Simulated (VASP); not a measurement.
Wanted: the native input for a VASP 6.6.1 run.

```
Task                   : single point
Functional             : r2SCAN
Potentials or basis    : VASP PAW PBE potentials, release 64 (H, Pb_d, N, O)
Cutoff                 : 520 eV
k mesh                 : 3 × 5 × 3
Occupations            : fermi-dirac, width 0.05 eV
Spin                   : no spin polarisation
Dipole correction      : no
Further INCAR settings : ALGO = Normal; EDIFF = 1e-06; NBANDS = 57
```

The system is HPbNO4.

```
CELL_PARAMETERS angstrom
6.81352 0.00000 -0.12055
0.00000 4.10803 0.00000
-3.46532 0.00000 7.17363
ATOMIC_POSITIONS crystal
H 0.22076 0.75000 0.50397
H 0.77924 0.25000 0.49603
Pb 0.29847 0.25000 0.27945
Pb 0.70153 0.75000 0.72055
N 0.22008 0.75000 0.83707
N 0.77992 0.25000 0.16293
O 0.32841 0.75000 0.45476
O 0.41394 0.75000 0.86736
O 0.16976 0.75000 0.97141
O 0.06675 0.75000 0.67012
O 0.67159 0.25000 0.54524
O 0.58606 0.25000 0.13264
O 0.83024 0.25000 0.02859
O 0.93325 0.25000 0.32988
```

The input as run:

POSCAR

```
HPbNO4
1.0
    6.8135183044      0.0000000000     -0.1205529256
    0.0000000000      4.1080258219      0.0000000000
   -3.4653230624      0.0000000000      7.1736290556
H Pb N O
2 2 2 8
Direct
    0.2207625066      0.7500000000      0.5039744342
    0.7792374934      0.2500000000      0.4960255658
    0.2984680683      0.2500000000      0.2794458226
    0.7015319317      0.7500000000      0.7205541774
    0.2200752908      0.7500000000      0.8370686345
    0.7799247092      0.2500000000      0.1629313655
    0.3284108632      0.7500000000      0.4547642497
    0.4139432620      0.7500000000      0.8673647249
    0.1697592806      0.7500000000      0.9714100398
    0.0667505583      0.7500000000      0.6701228078
    0.6715891368      0.2500000000      0.5452357503
    0.5860567380      0.2500000000      0.1326352751
    0.8302407194      0.2500000000      0.0285899602
    0.9332494417      0.2500000000      0.3298771922
```

INCAR.step1

```
  PREC = Accurate
  ENCUT = 520
  ISMEAR = -1
  SIGMA = 0.05
  LREAL = F
  LASPH = T
  NELM = 60
  NBANDS = 57
  GGA = PE
  ALGO = Normal
  EDIFF = 1E-4
  LWAVE = T
  LCHARG = F
```

INCAR.step2

```
  PREC = Accurate
  ENCUT = 520
  EDIFF = 1E-6
  ISMEAR = -1
  SIGMA = 0.05
  LREAL = F
  LASPH = T
  NELM = 60
  ALGO = Normal
  ISIF = 2
  LWAVE = F
  LCHARG = T
  METAGGA = R2SCAN
  LMIXTAU = T
  LELF = T
  LVHAR = T
  NBANDS = 57
  ISTART = 1
```

KPOINTS

```
Automatic mesh
0
Gamma
  3 5 3
```

Potentials or basis: VASP PAW PBE potentials, release 64 (H, Pb_d, N, O).

Launch:

```sh
$ cat potpaw_PBE.64/H/POTCAR potpaw_PBE.64/Pb_d/POTCAR potpaw_PBE.64/N/POTCAR potpaw_PBE.64/O/POTCAR > POTCAR
$ cp INCAR.step1 INCAR
$ mpirun -np 1 vasp_std > vasp.out
$ cp INCAR.step2 INCAR
$ mpirun -np 1 vasp_std > vasp.out
```

It gave:

| Item | Value |
| --- | --- |
| Pressure | 1.0 GPa |
| Largest force | 0.686 eV/Å |
| Band gap on the k mesh | 3.47 eV (least direct gap 3.65 eV) |

Caveat: the standard files for N, O and F lose accuracy on very short bonds; the PAW data sets were made with another functional, which shifts forces and pressure a little; spin-orbit coupling is left out, which moves the levels of the heavy elements.

Run time: 6.3 min on 1 thread of Intel(R) Xeon(R) 6975P-C (Granite Rapids), with other jobs on the host, peak memory 0.44 GiB.
